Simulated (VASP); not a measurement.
A run of VASP 6.6.1:

INCAR

```
ALGO     = Normal         # electronic algorithm
EDIFF    = 1E-7           # SCF threshold, eV
EDIFFG   = -0.02          # ionic threshold
ENCUT    = 500            # plane-wave cutoff, eV
GGA      = PS             # functional
GGA_COMPAT= False        
IBRION   = 2              # ionic algorithm
ISIF     = 3              # what is computed and relaxed
ISMEAR   = -1             # smearing method
LASPH    = True           # aspherical terms in the spheres
LCHARG   = False          # write CHGCAR
LREAL    = False          # projectors in reciprocal space
LWAVE    = False          # write WAVECAR
NELM     = 120            # most SCF steps
NELMIN   = 4            
NSW      = 80             # ionic steps
PREC     = Accurate       # precision mode
SIGMA    = 0.1            # smearing width, eV
```

File KPOINTS:

```
k-points
0
Gamma
  10 10 10
```

Contents of POSCAR:

```
Au
1.0
    2.8779250000      0.0000000000      0.0000000000
    1.4389625000      2.4923561602      0.0000000000
    1.4389625000      0.8307853867      2.3498159227
Au
1
Direct
    0.0000000000      0.0000000000      0.0000000000
```

Potentials or basis: VASP PAW PBE potentials, release 64 (Au).

Launch:

```console
$ cat potpaw_PBE.64/Au/POTCAR > POTCAR
$ mpirun -np 1 vasp_std > vasp.out
```

Hardware: 1 thread of Intel Xeon 8259CL, on a shared host.

Problem. Estimate the wall time of this run.

Solution. Run time: 14 s on 1 thread of Intel Xeon 8259CL, on a shared host, peak memory 0.15 GiB. Counts: scf iterations 25, k points 47, ion steps 3.
